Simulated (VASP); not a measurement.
A run of VASP 6.6.1 is set up as follows.

Contents of POSCAR:

```
H4CO
1.0
    7.3803230000      0.0000000000      0.0000000000
    0.0000000000      7.3803230000      0.0000000000
    0.0000000000      0.0000000000      7.3803230000
C O H
6 6 24
Direct
    0.2013733003      0.6534131365      0.2681996438
    0.8123899184      0.4640040822      0.5515070275
    0.4652099915      0.8569137150      0.8772244792
   -0.0275326703      0.1360374065      0.0533987469
    0.5492442539      0.0619349587      0.3695502216
    0.0309065064      1.0190204412      0.5754219700
    0.2936863332      0.7001861572      0.4400349416
    0.9710821600      0.5413855193      0.6408798097
    0.4278403533      0.6837641117      0.7944909728
    0.1454272394      0.1857371283      0.1238699173
    0.6142143101     -0.1198457032      0.3563258681
   -0.1195747124      0.9110576868      0.6008951099
    0.0659591728      0.7229222894      0.2493386807
    0.4114996051      0.7430975582      0.4100769031
    0.2943909094      0.6810406536      0.1536382622
    0.1714830096      0.5080807439      0.2648122582
    0.7722832727      0.3556348415      0.6385763875
    1.0811992917      0.5183512971      0.5758555554
    0.7043187676      0.5687149465      0.5410061321
    0.8578079848      0.4006464216      0.4186673131
    0.5885650262      0.8429712358      0.9651881090
    0.3370177701      0.6968936183      0.6958232045
    0.5030267645      0.9615568316      0.7756164601
    0.3496323941      0.9031718530      0.9616110298
   -0.1151711111      0.0956868690      0.1680007772
    0.2075247926      0.2601376661      0.0317059294
   -0.0949687432      0.2541352187     -0.0160697574
   -0.0233323121      0.0226412855     -0.0349036214
    0.4043725458      0.0690484685      0.3258935957
    0.7172043825     -0.1205773785      0.4407259682
    0.5658695426      0.1230704943      0.5019969993
    0.6163822369      0.1589496828      0.2716683267
    0.0136850379      1.1580116480      0.6123851219
   -0.0623549945      0.7886104714      0.6120328338
    0.1532182264      0.9641989924      0.6487385444
    0.0750509158      1.0247654473      0.4379618616
```

INCAR.step1

```
ALGO = Normal ; EDIFF = 1E-5
ENCUT = 580 ; GGA = PE
GGA_COMPAT = F ; ISMEAR = -1
LASPH = T ; LCHARG = F
LREAL = Auto ; LWAVE = T
NBANDS = 66 ; NELM = 120
PREC = Accurate ; SIGMA = 0.02
```

The input INCAR.step2:

```
ALGO = Normal ; EDIFF = 1E-6
ENCUT = 580 ; GGA_COMPAT = F
ISIF = 2 ; ISMEAR = -1
ISTART = 1 ; LASPH = T
LCHARG = F ; LMIXTAU = T
LREAL = Auto ; LWAVE = F
METAGGA = R2SCAN ; NBANDS = 66
NELM = 120 ; PREC = Accurate
SIGMA = 0.02
```

File KPOINTS:

```
k-points
0
Gamma
  1 1 1
```

Potentials or basis: VASP PAW PBE potentials, release 64 (C, O, H).

Launch:

```bash
$ cat potpaw_PBE.64/C/POTCAR potpaw_PBE.64/O/POTCAR potpaw_PBE.64/H/POTCAR > POTCAR
$ cp INCAR.step1 INCAR
$ mpirun -np 1 vasp_gam > vasp.out
$ cp INCAR.step2 INCAR
$ mpirun -np 1 vasp_gam > vasp.out
```

Question: What does it give for the pressure?

Answer: -1.5 GPa.

Question: What does it give for the largest force?

Answer: 2.665 eV/Å.

Stress tensor (GPa, compression positive):
```
-2.18  0.83 -1.07
 0.83 -1.12  0.22
-1.07  0.22 -1.24
```

Caveat: the k points lie up to 0.85 Å⁻¹ apart; the atoms stand as in a frame of molecular dynamics; the PAW data sets were made with another functional, which shifts forces and pressure a little.

Cost: the r2SCAN single point behind this (36 atoms in its input) took 2.5 min on one MPI rank of Intel Xeon 8481C. The host was shared, so the time is rough.
